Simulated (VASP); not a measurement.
# WS2 (Tungstenite) (R3m) in VASP: a series of runs, part 2 of 2

VASP 6.6.1. The steps go on from the part before.

### Step 4. Relaxation of cell and atoms, PBE+D3(BJ)

This run uses another cell than the first one, of 17.74 Å³/atom, 0.980 times its volume.

INCAR reads:

```
ALGO = Normal
EDIFF = 1E-7
EDIFFG = -0.005
ENCUT = 600
GGA = PE
IBRION = 2
ISIF = 3
ISMEAR = -1
IVDW = 12
LASPH = T
LCHARG = F
LREAL = F
LWAVE = F
NELM = 100
NSW = 80
PREC = Accurate
SIGMA = 0.02
```

KPOINTS reads:

```
k-points
0
Gamma
  8 8 8
```

POSCAR reads:

```
WS2
1.0
    1.5790000000      0.9116360751      6.1633333333
   -1.5790000000      0.9116360751      6.1633333333
    0.0000000000     -1.8232721501      6.1633333333
W S
1 2
Direct
    0.0000000000      0.0000000000      0.0000000000
    0.2497000000      0.2497000000      0.2497000000
    0.4190000000      0.4190000000      0.4190000000
```

Potentials or basis: VASP PAW PBE potentials, release 64 (W_sv, S).

Command:

```sh
> cat potpaw_PBE.64/W_sv/POTCAR potpaw_PBE.64/S/POTCAR > POTCAR
> mpirun -np 1 vasp_std > vasp.out
```

OUTCAR:

```text
EDIFF = 1E-7
   EDIFFG = -0.005
   ENCUT = 600
   GGA = PE
   IBRION = 2
   ISIF = 3
   ISMEAR = -1
   IVDW = 12
   LASPH = T
   LREAL = F
   NELM = 100
   NSW = 80
   PREC = Accurate
 IVDW          = 12

 ion  position               nearest neighbor table
   1  0.000  0.000  0.000-   2 2.39   2 2.39   2 2.39   3 2.42   3 2.42   3 2.42
   2  0.250  0.250  0.250-   1 2.39   1 2.39   1 2.39
   3  0.419  0.419  0.419-   1 2.42   1 2.42   1 2.42

  LATTYP: Found a trigonal (rhomboedric) cell.
 ALAT       =     6.4273633094
 COS(alpha) =     0.8792940837

  Lattice vectors:

 A1 = (   1.5790000000,   0.9116360751,   6.1633333333)
 A2 = (  -1.5790000000,   0.9116360751,   6.1633333333)
 A3 = (   0.0000000000,  -1.8232721501,   6.1633333333)

Analysis of symmetry for initial positions (statically):
=====================================================================
 Subroutine PRICEL returns:
 Original cell was already a primitive cell.

 Routine SETGRP: Setting up the symmetry group for a
 trigonal (rhombohedral) supercell.

 Subroutine GETGRP returns: Found  6 space group operations
 (whereof  6 operations were pure point group operations)
 out of a pool of 12 trial point group operations.

The static configuration has the point symmetry C_3v.

Analysis of symmetry for dynamics (positions and initial velocities):
=====================================================================
 Subroutine PRICEL returns:
 Original cell was already a primitive cell.

 Routine SETGRP: Setting up the symmetry group for a
 trigonal (rhombohedral) supercell.

 Subroutine GETGRP returns: Found  6 space group operations
 (whereof  6 operations were pure point group operations)
 out of a pool of 12 trial point group operations.

The dynamic configuration has the point symmetry C_3v.

 Subroutine INISYM returns: Found  6 space group operations
 (whereof  6 operations are pure point group operations),
 and found     1 'primitive' translations

----------------------------------------------------------------------------------------

                                     Primitive cell

[... 112 lines left out ...]
     AMIX_MAG =   1.60;   BMIX_MAG =  1.00
  volume/ion in A,a.u.               =      17.74       119.74
  Fermi-wavevector in a.u.,A,eV,Ry     =   1.289266  2.436359 22.615687  1.662206
  Thomas-Fermi vector in A             =   2.421169
   LORBIT       =      0    0 simple, 1 ext, 2 COOP (PROOUT), +10 PAW based schemes
   GGA     = PE    functional components
   LHFCALC =     F    Hartree Fock is set to
   AEXX    =    0.0000 exact exchange contribution
   IVDW    =    12    specifies the selected vdW correction
   LEPSILON=     F    determine dielectric tensor
   LRPA    =     F    only Hartree local field effects (RPA)
 conjugate gradient relaxation of ions
 non-spin polarized calculation
  energy-cutoff  :      600.00
  volume of cell :       53.23
 maximum number of plane-waves:      1800
 NGX is ok and might be reduce to    54
   NGX = 25   NGY = 25   NGZ = 25

--------------------------------------- Ionic step        1  -------------------------------------------

 number of electron      25.9999999 magnetization

 Free energy of the ion-electron system (eV)
  ---------------------------------------------------
  ext. energy  EPLUGINS =         0.00000000
  ---------------------------------------------------
  free energy    TOTEN  =       -23.60762473 eV

  energy without entropy =      -23.60762473  energy(sigma->0) =      -23.60762473

------------------------ aborting loop because EDIFF is reached ----------------------------------------

 Edisp (eV)   -1.28071

 E8    (eV) :    -0.5381
[... 108 lines left out ...]
  FREE ENERGIE OF THE ION-ELECTRON SYSTEM (eV)
  ---------------------------------------------------
  free  energy   TOTEN  =       -24.8949924165 eV

  energy  without entropy=      -24.8949924164  energy(sigma->0) =      -24.89499242

[... ionic steps 4 to 16 ...]

--------------------------------------- Ionic step       17  -------------------------------------------

 number of electron      26.0000000 magnetization

------------------------ aborting loop because EDIFF is reached ----------------------------------------
[... 77 lines left out ...]
--------------------------------------- Ionic step       19  -------------------------------------------

 number of electron      26.0000000 magnetization

 Free energy of the ion-electron system (eV)
  ---------------------------------------------------
  ext. energy  EPLUGINS =         0.00000000
  ---------------------------------------------------
  free energy    TOTEN  =       -23.59039945 eV

  energy without entropy =      -23.59039945  energy(sigma->0) =      -23.59039945

 E-fermi :   8.4024     XC(G=0): -11.0952

 val. band max:        7.8137453764   @ k =   0.5000   0.5000   0.5000
 cond. band min:       8.8972695732   @ k =  -0.2500   0.1250   0.0000
 fundamental gap:      1.0835241968
 Fermi energy:         8.4024135825

 k-point     1 :       0.0000    0.0000    0.0000
  band No.  band energies     occupation
      1     -66.8891      2.00000
      2     -31.1469      2.00000
      3     -30.9695      2.00000
      4     -30.9695      2.00000
      5      -7.9269      2.00000
      6      -5.8730      2.00000
[... 457 lines left out ...]
      4     -31.0122      2.00000
      5      -6.8844      2.00000
      6      -5.7137      2.00000
[... 9 lines left out ...]
     16      10.6088      0.00000
     17      11.0860      0.00000

 [... further k-points ...]

------------------------ aborting loop because EDIFF is reached ----------------------------------------

 Edisp (eV)   -1.30910

 E8    (eV) :    -0.5503
[... 26 lines left out ...]
  FREE ENERGIE OF THE ION-ELECTRON SYSTEM (eV)
  ---------------------------------------------------
  free  energy   TOTEN  =       -24.8994986186 eV

  energy  without entropy=      -24.8994986186  energy(sigma->0) =      -24.89949862

 reached required accuracy - stopping structural energy minimisation
```

OSZICAR:

```text
N       E                     dE             d eps       ncg     rms          rms(c)
DAV:   1     0.211487523243E+03    0.21149E+03   -0.14597E+04  2218   0.169E+03
DAV:   2    -0.148766682957E+02   -0.22636E+03   -0.22248E+03  2740   0.400E+02
DAV:   3    -0.247880009142E+02   -0.99113E+01   -0.98520E+01  2840   0.774E+01
[... 176 lines left out ...]
  18 F= -.24899498E+02 E0= -.24899498E+02  d E =-.880117E-04
       N       E                     dE             d eps       ncg     rms          rms(c)
DAV:   1    -0.235903993752E+02    0.70636E-04   -0.12793E-04  2394   0.169E-01    0.108E-02
DAV:   2    -0.235903997393E+02   -0.36410E-06   -0.19830E-05  2218   0.376E-02    0.413E-03
DAV:   3    -0.235903994529E+02    0.28640E-06   -0.95319E-07  2874   0.899E-03    0.189E-03
DAV:   4    -0.235903994490E+02    0.38513E-08   -0.12432E-07  1351   0.257E-03
  19 F= -.24899499E+02 E0= -.24899499E+02  d E =-.703647E-06
```

CONTCAR:

```text
WS2
   1.00000000000000
     1.5787644487426251    0.9115000795174810    6.0434105987580757
    -1.5787644487426251    0.9115000795174810    6.0434105987580757
     0.0000000000000000   -1.8230001589369313    6.0434105987583635
  W               S
     1     2
Direct
     0.0006534577007112    0.0006534577007112    0.0006534577007110
     0.2472779009890674    0.2472779009890674    0.2472779009890675
     0.4207686413102156    0.4207686413102156    0.4207686413102156

  0.00000000E+00  0.00000000E+00  0.00000000E+00
  0.00000000E+00  0.00000000E+00  0.00000000E+00
  0.00000000E+00  0.00000000E+00  0.00000000E+00
```

Run time: 22 min. Hardware: 1 thread of Intel Xeon 6975P-C (Granite Rapids), shared host; peak memory 0.5 GiB.

Results:

```yaml
Free_energy: -24.8995 eV
Relaxed_volume: 17.39 Å³/atom
Relaxed_cell: a = 6.312 Å, b = 6.312 Å, c = 6.312 Å, α = 28.97°, β = 28.97°, γ = 28.97°
Space_group_after_relaxing_to_0.05_Å: R3m (No. 160)
Energy_gained_by_relaxing: 3.7 meV/atom
Ionic_steps: 19
Pressure_after_relaxing: 0.0 GPa
Band_gap_on_the_k_mesh: 1.08 eV, indirect (least direct gap 2.22 eV)
Dispersion_energy_per_atom: -0.436 eV
```

The path:
```tsv
step	energy change (eV)	largest force (eV/Å)	pressure (GPa)	volume (Å³)
1	0.0000	0.6097	0.56	53.23
2	0.0073	0.8162	-1.97	53.71
3	-0.0067	0.0521	-0.53	53.42
4	-0.0072	0.1781	0.40	53.05
5	-0.0073	0.1432	0.17	53.14
6	-0.0080	0.1139	0.17	53.02
7	-0.0094	0.0269	0.19	52.66
8	-0.0088	0.1450	0.28	51.94
9	-0.0097	0.0329	0.22	52.40
10	-0.0106	0.0311	0.03	52.34
11	-0.0111	0.0434	-0.29	52.25
12	-0.0111	0.0410	-0.26	52.26
13	-0.0111	0.0353	0.22	52.11
14	-0.0112	0.0063	0.00	52.18
15	-0.0112	0.0058	0.00	52.18
16	-0.0112	0.0060	0.00	52.18
17	-0.0111	0.0214	-0.14	52.22
18	-0.0112	0.0061	-0.02	52.18
19	-0.0112	0.0013	-0.01	52.18
```

Final structure:
```yaml
crystal:
  lattice:
    - [1.57876, 0.91150, 6.04341]
    - [-1.57876, 0.91150, 6.04341]
    - [0.00000, -1.82300, 6.04341]
  atoms:
    - { symbol: W, position: [0.00065, 0.00065, 0.00065] }
    - { symbol: S, position: [0.24728, 0.24728, 0.24728] }
    - { symbol: S, position: [0.42077, 0.42077, 0.42077] }
```

Caveat: spin-orbit coupling is left out, which moves the levels of the heavy elements.

### Step 5. The runs side by side

```tsv
task	level	potentials or basis	cell	k mesh	cutoff (eV)	smearing	gap on the mesh (eV)	pressure (GPa)	relaxed volume (Å³/atom)
single point	LDA	VASP PAW LDA potentials, release 64 (W_sv, S)	a = 6.501 Å, angles 28.2°, 3 atoms	10 × 10 × 10	520	gaussian 0.01 eV	1.06	-4.4	-
relaxation of cell and atoms	PBE+D4	VASP PAW PBE potentials, release 64 (W_sv, S)	relaxed from a = 6.310 Å, angles 29.0°, 3 atoms	8 × 8 × 8	600	fermi-dirac 0.02 eV	1.10	0.0	17.47
relaxation of cell and atoms	PBE+D3(BJ)	VASP PAW PBE potentials, release 64 (W_sv, S)	relaxed from a = 6.427 Å, angles 28.4°, 3 atoms	8 × 8 × 8	600	fermi-dirac 0.02 eV	1.08	0.0	17.39
```

Alike in all rows: no spin polarisation.

Caveats: spin-orbit coupling is left out, which moves the levels of the heavy elements.

Total energies depend on the potentials used, so only differences within one code and one set of settings carry meaning.
